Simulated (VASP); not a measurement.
Here is a VASP 6.6.1 calculation.

File INCAR:

```
SYSTEM = TeWSe
  ALGO = Normal
  DIPOL = 0.5 0.5 0.423
  EDIFF = 1E-6
  ENCUT = 400
  GGA = PS
  GGA_COMPAT = .FALSE.
  IDIPOL = 3
  ISIF = 2
  ISMEAR = 0
  IVDW = 12
  LASPH = .TRUE.
  LCHARG = .FALSE.
  LDIPOL = .TRUE.
  LREAL = .FALSE.
  LWAVE = .FALSE.
  NBANDS = 20
  NELM = 120
  NELMDL = -8
  PREC = Accurate
  SIGMA = 0.04
```

The input KPOINTS:

```
k-points
0
G
  12 12 1
  0 0 0
```

The input POSCAR:

```
TeWSe
1.0
    3.3554742269      0.0000000000      0.0000000000
   -1.6777371135      2.9059259222      0.0000000000
    0.0000000000      0.0000000000     21.6800000000
Se W Te
1 1 1
Direct
    0.6666666667      0.3333333333      0.3439461063
    0.3333333333      0.6666666667      0.4188901827
    0.6666666667      0.3333333333      0.5053687943
```

Potentials or basis: VASP PAW PBE potentials, release 64 (Se, W_sv, Te).

The run is started by

```console
$ cat potpaw_PBE.64/Se/POTCAR potpaw_PBE.64/W_sv/POTCAR potpaw_PBE.64/Te/POTCAR > POTCAR
$ mpirun -np 1 vasp_std > vasp.out
```

Q: Estimate the band gap on the k mesh.

A: 1.51 eV, indirect (least direct gap 1.59 eV).

Q: Predict the dispersion energy per atom.

A: -0.325 eV.

Q: Predict the largest force.

A: 0.051 eV/Å.

Forces on the atoms (eV/Å):
```
Se   0.000  0.000 -0.051
W    0.000  0.000  0.014
Te   0.000  0.000  0.038
```

Caveat: the PAW data sets were made with another functional, which shifts forces and pressure a little; spin-orbit coupling is left out, which moves the levels of the heavy elements.

The PBEsol+D3(BJ) single point behind this (3 atoms in its input) needed 2.5 min (wall time) on one MPI rank of AMD EPYC 7R13. The host was shared, so the time is rough.
